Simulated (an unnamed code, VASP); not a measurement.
# One calculation of NbN, two programs

File INCAR:

```
PREC = Accurate
ENCUT = 520
EDIFF = 1E-8
ISMEAR = -1
SIGMA = 0.08
LREAL = False
LASPH = True
NELM = 120
ALGO = Normal
ISIF = 2
LWAVE = False
LCHARG = False
LEFG = True
NBANDS = 16
GGA_COMPAT = False
```

The input KPOINTS:

```
regular mesh
0
Gamma
  13 13 13
```

POSCAR

```
NbN
1.0
    0.0000000000      2.1286650000      2.1945000000
    2.1286650000      0.0000000000      2.1945000000
    2.1286650000      2.1286650000      0.0000000000
Nb N
1 1
Direct
    0.5000000000      0.5000000000      0.5000000000
    0.0000000000      0.0000000000      0.0000000000
```

Input for the unnamed code:

```yaml
crystal:
  lattice:
    - [0.0, 2.128665, 2.1945]
    - [2.128665, 0.0, 2.1945]
    - [2.128665, 2.128665, 0.0]
  atoms:
    - { symbol: Nb, position: [0.5, 0.5, 0.5] }
    - { symbol: "N", position: [0.0, 0.0, 0.0] }
kpoints:
  mp_grid: { grid: [13, 13, 13] }
scf:
  occupations: { method: fermi_dirac, width: 0.08 }
hamiltonian:
  xc: lda
  pseudopotentials: { kind: paw }
output:
  forces: true
  stress: true
  eigenvalues: true
  efg: { contact_densities: true }
  write_density: true
  write_potential: true
  elf: true
  volumetric_format: npy
```

Change from the starting cell: equal xx and yy strain of -3 %, PAW files.

Alike in both runs: task electric field gradients; functional LDA; k mesh 13 × 13 × 13; occupations fermi-dirac, width 0.08 eV; no spin polarisation.

|  | VASP | unnamed code |
| --- | --- | --- |
| version | VASP 6.6.1 | unnamed code |
| potentials or method | VASP PAW LDA potentials, release 64 (Nb_sv, N) | PAW with the unnamed code's default frozen-core files, scalar-relativistic |
| plane-wave cutoff (eV) | 520 | 420 |
| valence electrons in the cell | 18 | 18 |

VASP gave:

```
pressure (GPa)                                                : 15.4
traceless stress, the component that is largest in VASP (GPa) : -15.10
size of Vzz on the site where it differs most (V/Å²)          : 62.6
```

Which values does the unnamed code return?

Pressure (GPa): 15.3; traceless stress, the component that is largest in VASP (GPa): -15.08; size of Vzz on the site where it differs most (V/Å²): 59.7.

LDA's correlation is that of Perdew and Zunger in VASP and of Perdew and Wang (1992) in the unnamed code.

Run times:

|  | unnamed code | VASP |
| --- | --- | --- |
| wall time | 3.5 s | not given |
| run on | 1 thread | 1 core |
| processor | Intel Xeon 6975P-C (Granite Rapids) | Intel Xeon 8259CL |
| launch command | `dft run input.yaml --threads 1 --pin off --max-ram 3072MiB --backend cpu --events-out ev --progress --plain --runs-dir out` | `mpirun -np 1 vasp_std > vasp.out` |

Each time is that of a single run on a shared host, so it is rough. A time includes anything else that the run computed. The unnamed code was a development build. These times show the scale of the cost.
